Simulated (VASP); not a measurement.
# W4Se9 in VASP: single point with PBE+D3(BJ)

Aim: the single point of W4Se9 with PBE+D3(BJ).

Everything below comes from runs of VASP 6.6.1. Logs are shortened: lines on timing, memory, paths and dates and some standing lists are left out, and cuts for length are marked.

## (1) The cell of the first run

The cell holds a slab with vacuum, 13 atoms: a = 6.640 Å, b = 6.640 Å, c = 16.150 Å, α = 90.00°, β = 90.00°, γ = 120.00°.

## (2) Single point, PBE+D3(BJ)

INCAR

```
SYSTEM = W4Se9
ALGO = Normal ; EDIFF = 1E-6
ENCUT = 400 ; GGA = PE
GGA_COMPAT = .False. ; ISIF = 2
ISMEAR = -1 ; IVDW = 12
LASPH = .True. ; LCHARG = .False.
LREAL = .False. ; LWAVE = .False.
NBANDS = 67 ; NELM = 120
NELMDL = -8 ; PREC = Accurate
SIGMA = 0.05
```

KPOINTS

```
k-points
0
Gamma
  3 3 1
  0 0 0
```

POSCAR

```
W4Se9
1.0
    6.6400000000      0.0000000000      0.0000000000
   -3.3200000000      5.7504090000      0.0000000000
    0.0000000000      0.0000000000     16.1500000000
W Se
4 9
Direct
    0.0267479743      0.0161007678      0.1564112693
    0.0270242043      0.5044176858      0.1554617337
    0.5209515576      0.0082034165      0.1568908978
    0.5200057173      0.5068665551      0.1575536223
    0.3546101412      0.1752880534      0.2614030341
    0.3568671959      0.1771503557      0.0525712074
    0.3542505854      0.6740791829      0.2606704644
    0.3581455276      0.6755639468      0.0523427864
    0.8545940152      0.1753823076      0.2607331889
    0.8524141557      0.1727524077      0.0518968421
    0.8689884198      0.6795394901      0.2574718266
    0.8569194600      0.6759347031      0.0553006192
   -0.0022391307      0.7117274615      0.3912611765
```

Potentials or basis: VASP PAW PBE potentials, release 64 (W_sv, Se).

Started as:

```
cat potpaw_PBE.64/W_sv/POTCAR potpaw_PBE.64/Se/POTCAR > POTCAR
mpirun -np 1 vasp_std > vasp.out
```

OUTCAR:

```text
SYSTEM = W4Se9
   EDIFF = 1E-6
   ENCUT = 400
   GGA = PE
   ISIF = 2
   ISMEAR = -1
   IVDW = 12
   LASPH = .True.
   LREAL = .False.
   NELM = 120
   NELMDL = -8
   PREC = Accurate
 IVDW          = 12

 ion  position               nearest neighbor table
   1  0.027  0.016  0.156-  11 2.53   6 2.53   5 2.54   9 2.54  10 2.54  12 2.55   2 3.24   4 3.27
                             3 3.31   3 3.33   4 3.37   2 3.40
   2  0.027  0.504  0.155-  11 2.53   8 2.53   7 2.54  10 2.54   9 2.54  12 2.54   1 3.24   4 3.27
                             3 3.31   3 3.33   4 3.37   1 3.40
   3  0.521  0.008  0.157-   9 2.55   7 2.55   6 2.55  10 2.55   8 2.55   5 2.55   1 3.31   2 3.31
                             4 3.31   4 3.33   2 3.33   1 3.33
   4  0.520  0.507  0.158-   7 2.54   5 2.54   6 2.54  12 2.55   8 2.55  11 2.58   2 3.27   1 3.27
                             3 3.31   3 3.33   1 3.37   2 3.37
   5  0.355  0.175  0.261-   1 2.54   4 2.54   3 2.55
   6  0.357  0.177  0.053-   1 2.53   4 2.54   3 2.55
   7  0.354  0.674  0.261-   2 2.54   4 2.54   3 2.55
   8  0.358  0.676  0.052-   2 2.53   4 2.55   3 2.55
   9  0.855  0.175  0.261-   1 2.54   2 2.54   3 2.55
  10  0.852  0.173  0.052-   2 2.54   1 2.54   3 2.55
  11  0.869  0.680  0.257-  13 2.29   2 2.53   1 2.53   4 2.58
  12  0.857  0.676  0.055-   2 2.54   4 2.55   1 2.55
  13  0.998  0.712  0.391-  11 2.29

  LATTYP: Found a hexagonal cell.
 ALAT       =     6.6400000000
 C/A-ratio  =     2.4322289157

  Lattice vectors:

 A1 = (   6.6400000000,   0.0000000000,   0.0000000000)
 A2 = (  -3.3200000000,   5.7504090000,   0.0000000000)
 A3 = (   0.0000000000,   0.0000000000,  16.1500000000)

Analysis of symmetry for initial positions (statically):
=====================================================================
 Subroutine PRICEL returns:
 Original cell was already a primitive cell.

 Routine SETGRP: Setting up the symmetry group for a
 hexagonal supercell.

 Subroutine GETGRP returns: Found  1 space group operations
 (whereof  1 operations were pure point group operations)
 out of a pool of 24 trial point group operations.

The static configuration has the point symmetry C_1 .

Analysis of symmetry for dynamics (positions and initial velocities):
=====================================================================
 Subroutine PRICEL returns:
 Original cell was already a primitive cell.

 Routine SETGRP: Setting up the symmetry group for a
 hexagonal supercell.

[... 119 lines left out ...]
   EMIN   =  10.00;   EMAX   =-10.00  energy-range for DOS
   EFERMI =   0.00;   METHOD = LEGACY
   ISMEAR =    -1;   SIGMA  =   0.05  broadening in eV -4-tet -1-fermi 0-gaus
   EFERMI_NEDOS =   21; number of points for ismear=-14 and -15
   IALGO  =     38    algorithm
   IMIX   =      4    mixing-type and parameters
     AMIX     =   0.40;   BMIX     =  1.00
     AMIX_MAG =   1.60;   BMIX_MAG =  1.00
  volume/ion in A,a.u.               =      47.43       320.11
  Fermi-wavevector in a.u.,A,eV,Ry     =   0.921565  1.741505 11.555182  0.849282
  Thomas-Fermi vector in A             =   2.046995
   LORBIT       =      0    0 simple, 1 ext, 2 COOP (PROOUT), +10 PAW based schemes
   GGA     = PE    functional components
   LHFCALC =     F    Hartree Fock is set to
   AEXX    =    0.0000 exact exchange contribution
   IVDW    =    12    specifies the selected vdW correction
   LEPSILON=     F    determine dielectric tensor
   LRPA    =     F    only Hartree local field effects (RPA)
 non-spin polarized calculation
  energy-cutoff  :      400.00
  volume of cell :      616.65
 maximum number of plane-waves:     11229
 NGX is ok and might be reduce to    48
   NGX = 21   NGY = 21   NGZ = 53

 number of electron     110.0000000 magnetization

 Free energy of the ion-electron system (eV)
  ---------------------------------------------------
  ext. energy  EPLUGINS =         0.00000000
  ---------------------------------------------------
  free energy    TOTEN  =       -88.29241448 eV

  energy without entropy =      -88.29238388  energy(sigma->0) =      -88.29239918

 E-fermi :  -0.0202     XC(G=0):  -5.3754

 val. band max:       -0.5370237802   @ k =   0.3333   0.3333   0.0000
 cond. band min:       0.4767888915   @ k =   0.3333   0.3333   0.0000
 fundamental gap:      1.0138126716
 Fermi energy:        -0.0201755171

 k-point     1 :       0.0000    0.0000    0.0000
  band No.  band energies     occupation
      1     -74.7695      2.00000
      2     -74.7639      2.00000
      3     -74.7540      2.00000
      4     -74.7294      2.00000
      5     -39.1230      2.00000
      6     -39.0964      2.00000
[... 339 lines left out ...]
     66       2.1416      0.00000
     67       2.5362      0.00000

------------------------ aborting loop because EDIFF is reached ----------------------------------------

 Edisp (eV)   -4.37513

 E8    (eV) :    -2.0534

  FORCE on cell =-STRESS in cart. coord.  units (eV):
  Direction    XX          YY          ZZ          XY          YZ          ZX
  --------------------------------------------------------------------------------------
  -------------------------------------------------------------------------------------
  Total      -2.98971    -2.82192     0.31896    -0.14586    -0.31829    -2.09787
  in kB      -7.76783    -7.33189     0.82872    -0.37898    -0.82697    -5.45068
  external pressure =       -4.76 kB  Pullay stress =        0.00 kB

 VOLUME and BASIS-vectors are now :
 -----------------------------------------------------------------------------
  energy-cutoff  :      400.00
  volume of cell :      616.65
      direct lattice vectors                 reciprocal lattice vectors
     6.640000000  0.000000000  0.000000000     0.150602410  0.086950337  0.000000000
    -3.320000000  5.750409000  0.000000000     0.000000000  0.173900674  0.000000000
     0.000000000  0.000000000 16.150000000     0.000000000  0.000000000  0.061919505

 POSITION                                       TOTAL-FORCE (eV/Angst)
 -----------------------------------------------------------------------------------
      0.12415      0.09259      2.52604         0.039038      0.034725     -0.001603
     -1.49523      2.90061      2.51071         0.075060      0.001382     -0.000618
      3.43188      0.04717      2.53379         0.039028     -0.003256      0.008428
      1.77004      2.91469      2.54449         0.033474      0.004311      0.010835
      1.77266      1.00798      4.22166         0.039862      0.006833      0.062351
      1.78146      1.01869      0.84902         0.043477      0.005498     -0.043131
      0.11428      3.87623      4.20983         0.074579     -0.012521      0.055036
      0.13521      3.88477      0.84534         0.056016      0.011297     -0.055644
      5.09223      1.00852      4.21084         0.037424      0.008563      0.045001
      5.08649      0.99340      0.83813         0.031125      0.001624     -0.048280
      3.51401      3.90763      4.15817         0.050924      0.004274     -0.036376
      3.44584      3.88690      0.89311         0.045249      0.011325     -0.012786
      4.26220      4.09272      6.31887        -0.565257     -0.074056      0.016788
 -----------------------------------------------------------------------------------
    total drift:                                0.000319     -0.000570     -0.000721

  FREE ENERGIE OF THE ION-ELECTRON SYSTEM (eV)
  ---------------------------------------------------
  free  energy   TOTEN  =       -92.6675397638 eV

  energy  without entropy=      -92.6675091667  energy(sigma->0) =      -92.66752447
```

stdout:

```text
POSCAR found type information on POSCAR W Se
 POSCAR found :  2 types and      13 ions
 scaLAPACK will be used
 LDA part: xc-table for (Slater+PW92), standard interpolation
 POSCAR, INCAR and KPOINTS ok, starting setup
 FFT: planning ... GRIDC
 FFT: planning ... GRID_SOFT
 FFT: planning ... GRID
 WAVECAR not read
 entering main loop
```

Run time: 5.7 min. Hardware: 1 thread of Intel Xeon 8259CL, shared host; peak memory 0.58 GiB.

Results:

```yaml
Free_energy: -92.6675 eV
Largest_force: 0.570 eV/Å
Band_gap_on_the_k_mesh: 1.01 eV
Dispersion_energy_per_atom: -0.337 eV
```

Forces in eV/Å, atoms in the order of the input:
```
W    0.039  0.035 -0.002
W    0.075  0.001 -0.001
W    0.039 -0.003  0.008
W    0.033  0.004  0.011
Se   0.040  0.007  0.062
Se   0.043  0.005 -0.043
Se   0.075 -0.013  0.055
Se   0.056  0.011 -0.056
Se   0.037  0.009  0.045
Se   0.031  0.002 -0.048
Se   0.051  0.004 -0.036
Se   0.045  0.011 -0.013
Se  -0.565 -0.074  0.017
```

Caveat: there is no dipole correction, which matters where the two faces differ; spin-orbit coupling is left out, which moves the levels of the heavy elements.
